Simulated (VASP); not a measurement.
# Si (a cell with a defect) in VASP: single point with PBE

Aim: the single point of Si (a cell with a defect) with PBE.

Everything below comes from runs of VASP 6.6.1. Logs are shortened: lines on timing, memory, paths and dates and some standing lists are left out, and cuts for length are marked.

### 1 The cell of the first run

The cell holds a defect, 63 atoms: a = 10.860 Å, b = 10.860 Å, c = 10.860 Å, α = 90.00°, β = 90.00°, γ = 90.00°.

### 2 Single point, PBE, collinear spin, zero start

INCAR reads:

```
PREC = Accurate
ENCUT = 520
EDIFF = 1E-6
ISMEAR = -1
SIGMA = 0.05
LREAL = Auto
LASPH = T
NELM = 150
ALGO = Normal
ISIF = 2
LWAVE = F
LCHARG = T
ISPIN = 2
MAGMOM = 0 0 0 0 0 0 0 0 0 0 0 0 0 0 0 0 0 0 0 0 0 0 0 0 0 0 0 0 0 0 0 0 0 0 0 0 0 0 0 0 0 0 0 0 0 0 0 0 0 0 0 0 0 0 0 0 0 0 0 0 0 0 0
LORBIT = 11
GGA = PE
LELF = T
LVHAR = T
NBANDS = 167
NELECT = 251.0
```

KPOINTS reads:

```
regular mesh
0
Gamma
  1 1 1
```

POSCAR reads:

```
Si
1.0
   10.8600000000      0.0000000000      0.0000000000
    0.0000000000     10.8600000000      0.0000000000
    0.0000000000      0.0000000000     10.8600000000
Si
63
Direct
    0.5000004604     -0.0000004604     -0.0000004604
    0.6248812155      0.1248814917      0.1248814917
    0.7501102210      0.2501088398     -0.0000416206
    0.8752143646      0.3752053407      0.1247373849
    0.7501102210     -0.0000416206      0.2501088398
    0.8752143646      0.1247373849      0.3752053407
    0.0000034070     -0.0000028545     -0.0000028545
    0.1258056169      0.1258377532      0.1258377532
    0.2498937385      0.2501062615      0.0000445672
    0.3741622468      0.3741943831      0.1258377532
    0.5000028545      0.4999965930     -0.0000028545
    0.6258391344      0.6258067219      0.1258420810
    0.7501069982      0.7498930018      0.0000467772
    0.8741932781      0.8741608656      0.1258420810
    0.2498937385      0.0000445672      0.2501062615
    0.3741622468      0.1258377532      0.3741943831
    0.4999554328      0.2501062615      0.2501062615
    0.6247329650      0.3752060773      0.3752060773
    0.7519703499      0.4987883978      0.2519677716
    0.8774095764      0.6225904236      0.3774217311
    0.5000028545     -0.0000028545      0.4999965930
    0.6258391344      0.1258420810      0.6258067219
    0.7519703499      0.2519677716      0.4987883978
    0.8774095764      0.3774217311      0.6225904236
    0.7501069982      0.0000467772      0.7498930018
    0.8741932781      0.1258420810      0.8741608656
    0.0000013812      0.4999986188      0.0000004604
    0.1247946593      0.6247856354      0.1247373849
    0.2498911602      0.7498897790     -0.0000416206
    0.3751185083      0.8751187845      0.1248814917
   -0.0011936464      0.2519654696      0.2519654696
    0.2480345304      0.5011936464      0.2519654696
    0.3752626151      0.6247856354      0.3752053407
    0.5000416206      0.7498897790      0.2501088398
    0.6258399632      0.8741600368      0.3741915285
    0.0000013812      0.0000004604      0.4999986188
    0.1247946593      0.1247373849      0.6247856354
    0.2480345304      0.2519654696      0.5011936464
    0.3752626151      0.3752053407      0.6247856354
    0.4999995396      0.4999986188      0.4999986188
    0.6247290055      0.6247936464      0.6247936464
    0.7519628913      0.7480371087      0.5012127993
    0.8752063536      0.8752709945      0.6247936464
    0.2498911602     -0.0000416206      0.7498897790
    0.3751185083      0.1248814917      0.8751187845
    0.5000416206      0.2501088398      0.7498897790
    0.6258399632      0.3741915285      0.8741600368
    0.7519628913      0.5012127993      0.7480371087
    0.8752063536      0.6247936464      0.8752709945
    0.0012116022      0.7480296501      0.2519677716
    0.1247939227      0.8752670350      0.3752060773
    0.1225736648      0.3774263352      0.3774263352
    0.1225782689      0.6225904236      0.6225904236
    0.2480322284      0.7480296501      0.4987883978
    0.3741579190      0.8741608656      0.6258067219
    0.0012116022      0.2519677716      0.7480296501
    0.1247939227      0.3752060773      0.8752670350
    0.2480322284      0.4987883978      0.7480296501
    0.3741579190      0.6258067219      0.8741608656
    0.4999532228      0.7498930018      0.7498930018
    0.6248806630      0.8751193370      0.8751193370
   -0.0012127993      0.7480371087      0.7480371087
    0.1258084715      0.8741600368      0.8741600368
```

Potentials or basis: VASP PAW PBE potentials, release 64 (Si).

Started as:

```bash
> cat potpaw_PBE.64/Si/POTCAR > POTCAR
> mpirun -np 1 vasp_gam > vasp.out
```

OUTCAR:

```text
PREC = Accurate
   ENCUT = 520
   EDIFF = 1E-6
   ISMEAR = -1
   LREAL = Auto
   LASPH = T
   NELM = 150
   ISIF = 2
   ISPIN = 2
   LORBIT = 11
   GGA = PE
   NELECT = 251.0

 ion  position               nearest neighbor table
   1  0.500  1.000  1.000-  61 2.35  30 2.35  45 2.35   2 2.35
   2  0.625  0.125  0.125-   1 2.35  17 2.35   5 2.35   3 2.35
   3  0.750  0.250  1.000-  26 2.35  47 2.35   4 2.35   2 2.35
   4  0.875  0.375  0.125-  19 2.35  31 2.35  27 2.35   3 2.35
   5  0.750  1.000  0.250-  14 2.35  35 2.35   6 2.35   2 2.35
   6  0.875  0.125  0.375-  23 2.35  31 2.35  36 2.35   5 2.35
[... 43 lines left out ...]
  50  0.001  0.748  0.252-  28 2.35  51 2.35  20 2.35  14 2.38
  51  0.125  0.875  0.375-  50 2.35  54 2.35  36 2.35  15 2.35
  52  0.123  0.377  0.377-  31 2.35  32 2.35  38 2.35
  53  0.123  0.623  0.623-  62 2.35  54 2.35  58 2.35
  54  0.248  0.748  0.499-  33 2.35  51 2.35  53 2.35  55 2.38
  55  0.374  0.874  0.626-  44 2.35  60 2.35  21 2.37  54 2.38
  56  0.001  0.252  0.748-  37 2.35  57 2.35  24 2.35  26 2.38
  57  0.125  0.375  0.875-  56 2.35  58 2.35  27 2.35   9 2.35
  58  0.248  0.499  0.748-  39 2.35  57 2.35  53 2.35  59 2.38
  59  0.374  0.626  0.874-  29 2.35  60 2.35  11 2.37  58 2.38
  60  0.500  0.750  0.750-  55 2.35  59 2.35  41 2.35  61 2.35
  61  0.625  0.875  0.875-   1 2.35  13 2.35  25 2.35  60 2.35
  62  0.999  0.748  0.748-  43 2.35  49 2.35  53 2.35  63 2.38
  63  0.126  0.874  0.874-  29 2.35  44 2.35   7 2.37  62 2.38

  LATTYP: Found a simple cubic cell.
 ALAT       =    10.8600000000

  Lattice vectors:

 A1 = (  10.8600000000,   0.0000000000,   0.0000000000)
 A2 = (   0.0000000000,  10.8600000000,   0.0000000000)
 A3 = (   0.0000000000,   0.0000000000,  10.8600000000)

Analysis of symmetry for initial positions (statically):
=====================================================================
 Subroutine PRICEL returns:
 Original cell was already a primitive cell.

 Routine SETGRP: Setting up the symmetry group for a
 simple cubic supercell.

 Subroutine GETGRP returns: Found  6 space group operations
 (whereof  2 operations were pure point group operations)
 out of a pool of 48 trial point group operations.

The static configuration has the point symmetry C_1h.
 The point group associated with its full space group is C_3v.

Analysis of symmetry for dynamics (positions and initial velocities):
=====================================================================
 Subroutine PRICEL returns:
 Original cell was already a primitive cell.

 Routine SETGRP: Setting up the symmetry group for a
 simple cubic supercell.

 Subroutine GETGRP returns: Found  6 space group operations
 (whereof  2 operations were pure point group operations)
 out of a pool of 48 trial point group operations.

The dynamic configuration has the point symmetry C_1h.
 The point group associated with its full space group is C_3v.

Analysis of structural, dynamic, and magnetic symmetry:
=====================================================================
 Subroutine PRICEL returns:
 Original cell was already a primitive cell.

 Routine SETGRP: Setting up the symmetry group for a
 simple cubic supercell.

 Subroutine GETGRP returns: Found  6 space group operations
 (whereof  2 operations were pure point group operations)
 out of a pool of 48 trial point group operations.

The overall configuration has the point symmetry C_1h.
 The point group associated with its full space group is C_3v.

 Subroutine INISYM returns: Found  6 space group operations
 (whereof  2 operations are pure point group operations),
 and found     1 'primitive' translations

----------------------------------------------------------------------------------------

                                     Primitive cell

  volume of cell :    1280.8241

[... 182 lines left out ...]
   LSORBIT =      F    spin-orbit coupling
   LASPH  =      T    aspherical Exc in radial PAW
   ENCUT  =  520.0 eV  38.22 Ry    6.18 a.u.  20.19 20.19 20.19*2*pi/ulx,y,z
   NELM   =    150;   NELMIN=  2; NELMDL= -5     # of ELM steps
   EDIFF  = 0.1E-05   stopping-criterion for ELM
   LREAL  =      T    real-space projection
   EDIFFG = 0.1E-04   stopping-criterion for IOM
   NSW    =      0    number of steps for IOM
   IBRION =     -1    ionic relax: 0-MD 1-quasi-New 2-CG
   NFREE  =      0    steps in history (QN), initial steepest desc. (CG)
   ISIF   =      2    stress and relaxation
   ISYM   =      2    0-nonsym 1-usesym 2-fastsym
   POTIM  = 0.5000    time-step for ionic-motion
   TEBEG  =    0.0;   TEEND  =   0.0 temperature during run
   PSTRESS=    0.0 pullay stress
   NELECT =     251.0000    total number of electrons
   NUPDOWN=      -1.0000    fix difference up-down
   EMIN   =  10.00;   EMAX   =-10.00  energy-range for DOS
   EFERMI =   0.00;   METHOD = LEGACY
   ISMEAR =    -1;   SIGMA  =   0.05  broadening in eV -4-tet -1-fermi 0-gaus
   EFERMI_NEDOS =   21; number of points for ismear=-14 and -15
   IALGO  =     38    algorithm
   IMIX   =      4    mixing-type and parameters
     AMIX     =   0.40;   BMIX     =  1.00
     AMIX_MAG =   1.60;   BMIX_MAG =  1.00
  volume/ion in A,a.u.               =      20.33       137.20
  Fermi-wavevector in a.u.,A,eV,Ry     =   0.950903  1.796946 12.302614  0.904217
  Thomas-Fermi vector in A             =   2.079323
   LORBIT       =     11    0 simple, 1 ext, 2 COOP (PROOUT), +10 PAW based schemes
   GGA     = PE    functional components
   LHFCALC =     F    Hartree Fock is set to
   AEXX    =    0.0000 exact exchange contribution
   IVDW    =     0    specifies the selected vdW correction
   LEPSILON=     F    determine dielectric tensor
   LRPA    =     F    only Hartree local field effects (RPA)
 spin polarized calculation
  energy-cutoff  :      520.00
  volume of cell :     1280.82
 maximum number of plane-waves:     17229
 NGX is ok and might be reduce to    84

 number of electron     250.9999983 magnetization       0.0001624

 number of electron     250.9999983 magnetization      -0.0059893

 Free energy of the ion-electron system (eV)
  ---------------------------------------------------
  ext. energy  EPLUGINS =         0.00000000
  ---------------------------------------------------
  free energy    TOTEN  =      -338.30948340 eV

  energy without entropy =     -338.16291010  energy(sigma->0) =     -338.23619675

 E-fermi :   6.2211     XC(G=0):  -9.3180

 val. band max:        5.4116882033   @ k =   0.0000   0.0000   0.0000
 cond. band min:       6.3039170646   @ k =   0.0000   0.0000   0.0000
 fundamental gap:      0.8922288613
 Fermi energy:         6.2211145661

 spin component 1

 k-point     1 :       0.0000    0.0000    0.0000
  band No.  band energies     occupation
      1      -6.2053      1.00000
      2      -5.1533      1.00000
      3      -5.1532      1.00000
      4      -5.1532      1.00000
      5      -5.1504      1.00000
      6      -5.1504      1.00000
[... 129 lines left out ...]
    136       6.8766      0.00000
    137       6.9168      0.00000
 Fermi energy:         6.2211145661

 spin component 2

 k-point     1 :       0.0000    0.0000    0.0000
  band No.  band energies     occupation
      1      -6.2053      1.00000
      2      -5.1533      1.00000
      3      -5.1533      1.00000
      4      -5.1533      1.00000
      5      -5.1505      1.00000
      6      -5.1505      1.00000
[... 129 lines left out ...]
    136       6.8766      0.00000
    137       6.9167      0.00000
 [bands above 137 left out]

------------------------ aborting loop because EDIFF is reached ----------------------------------------

  FORCE on cell =-STRESS in cart. coord.  units (eV):
  Direction    XX          YY          ZZ          XY          YZ          ZX
  --------------------------------------------------------------------------------------
  -------------------------------------------------------------------------------------
  Total        6.8881419      6.8881419      6.8881419     -0.0063616      0.0063616     -0.0063616
  in kB        8.6163473      8.6163473      8.6163473     -0.0079577      0.0079577     -0.0079577
  external PRESSURE =       8.6163473 kB  Pullay stress =       0.0000000 kB

 VOLUME and BASIS-vectors are now :
 -----------------------------------------------------------------------------
  energy-cutoff  :      520.00
  volume of cell :     1280.82
      direct lattice vectors                 reciprocal lattice vectors
    10.860000000  0.000000000  0.000000000     0.092081031  0.000000000  0.000000000
     0.000000000 10.860000000  0.000000000     0.000000000  0.092081031  0.000000000
     0.000000000  0.000000000 10.860000000     0.000000000  0.000000000  0.092081031

 POSITION                                       TOTAL-FORCE (eV/Angst)
 -----------------------------------------------------------------------------------
      5.43000     10.86000     10.86000        -0.000047      0.000047      0.000047
      6.78621      1.35621      1.35621         0.002574      0.002308      0.002308
      8.14620      2.71618     10.85955         0.006009      0.006081     -0.005050
      9.50483      4.07473      1.35465         0.000228      0.000294      0.005068
      8.14620     10.85955      2.71618         0.006009     -0.005050      0.006081
      9.50483      1.35465      4.07473         0.000228      0.005068      0.000294
[... 55 lines left out ...]
     10.84683      8.12368      8.12368        -0.005678      0.005914      0.005914
      1.36628      9.49338      9.49338         0.002224      0.002060      0.002060
 -----------------------------------------------------------------------------------
    total drift:                               -0.001429      0.001429      0.001429

  FREE ENERGIE OF THE ION-ELECTRON SYSTEM (eV)
  ---------------------------------------------------
  free  energy   TOTEN  =      -338.3094833955 eV

  energy  without entropy=     -338.1629100961  energy(sigma->0) =     -338.23619675

 total charge

# of ion       s       p       d       tot
------------------------------------------
    1        0.738   0.957   0.000   1.695
    2        0.740   0.952   0.000   1.691
    3        0.738   0.957   0.000   1.695
    4        0.739   0.959   0.000   1.698
    5        0.738   0.957   0.000   1.695
    6        0.739   0.959   0.000   1.698
[... 55 lines left out ...]
   62        0.741   0.945   0.000   1.686
   63        0.744   0.939   0.000   1.683
--------------------------------------------------
tot         46.838  59.444   0.000 106.282

 magnetization (x)

# of ion       s       p       d       tot
------------------------------------------
    1        0.000   0.000   0.000   0.000
    2        0.000  -0.000   0.000  -0.000
    3        0.000  -0.000   0.000  -0.000
    4       -0.000  -0.000   0.000  -0.000
    5        0.000  -0.000   0.000  -0.000
    6       -0.000  -0.000   0.000  -0.000
[... 55 lines left out ...]
   62       -0.000  -0.000   0.000  -0.000
   63       -0.000  -0.000   0.000  -0.000
--------------------------------------------------
tot         -0.001  -0.002   0.000  -0.003
```

Run time: 12 min. Hardware: 1 thread of AMD EPYC 7R13 (Zen 3), shared host; peak memory 1.4 GiB.

Results:

```yaml
Free_energy: -338.3095 eV
Largest_force: 0.018 eV/Å
Net_moment: -0.01 μB per cell
Valence_electrons_inside_the_program's_atomic_spheres: Si 1.70, 1.69, 1.68, 1.63 (each value once)
```

Forces in eV/Å, atoms in the order of the input:
```
Si   0.000  0.000  0.000
Si   0.003  0.002  0.002
Si   0.006  0.006 -0.005
Si   0.000  0.000  0.005
Si   0.006 -0.005  0.006
Si   0.000  0.005  0.000
Si  -0.001  0.000  0.000
Si   0.003 -0.002 -0.002
Si  -0.006  0.006  0.005
Si   0.002 -0.003 -0.002
Si   0.000  0.001  0.000
Si  -0.002  0.002 -0.002
Si   0.006 -0.006  0.006
Si  -0.002  0.002 -0.002
Si  -0.006  0.005  0.006
Si   0.002 -0.002 -0.003
Si  -0.005  0.006  0.006
Si   0.005  0.000  0.000
Si  -0.006 -0.005 -0.006
Si   0.010 -0.010  0.010
Si   0.000  0.000  0.001
Si  -0.002 -0.002  0.002
Si  -0.006 -0.006 -0.005
Si   0.010  0.010 -0.010
Si   0.006  0.006 -0.006
Si  -0.002 -0.002  0.002
Si   0.000  0.000  0.000
Si   0.000  0.000  0.005
Si  -0.006 -0.006 -0.005
Si  -0.002 -0.003  0.002
Si  -0.007 -0.006 -0.006
Si   0.006  0.007 -0.006
Si  -0.005  0.000  0.000
Si   0.005 -0.006  0.006
Si  -0.002  0.002 -0.002
Si   0.000  0.000  0.000
Si   0.000  0.005  0.000
Si   0.006 -0.006  0.007
Si  -0.005  0.000  0.000
Si   0.000  0.000  0.000
Si   0.005  0.000  0.000
Si  -0.006  0.006  0.006
Si   0.000 -0.005  0.000
Si  -0.006 -0.005 -0.006
Si  -0.002  0.002 -0.003
Si   0.005  0.006 -0.006
Si  -0.002 -0.002  0.002
Si  -0.006  0.006  0.006
Si   0.000  0.000 -0.005
Si   0.005  0.006 -0.006
Si   0.000 -0.005  0.000
Si  -0.011  0.011  0.011
Si  -0.010 -0.010 -0.010
Si   0.006  0.006 -0.005
Si   0.002  0.002  0.002
Si   0.005 -0.006  0.006
Si   0.000  0.000 -0.005
Si   0.006 -0.005  0.006
Si   0.002  0.002  0.002
Si  -0.006 -0.006 -0.006
Si   0.003 -0.003 -0.003
Si  -0.006  0.006  0.006
Si   0.002  0.002  0.002
```

Caveat: the k points lie up to 0.58 Å⁻¹ apart; the cell carries a net charge on a neutralising background, which shifts energy and pressure; the cell is charged against a uniform background, so pressure and absolute levels hang on convention; no moment was typed at the start, so none could form.
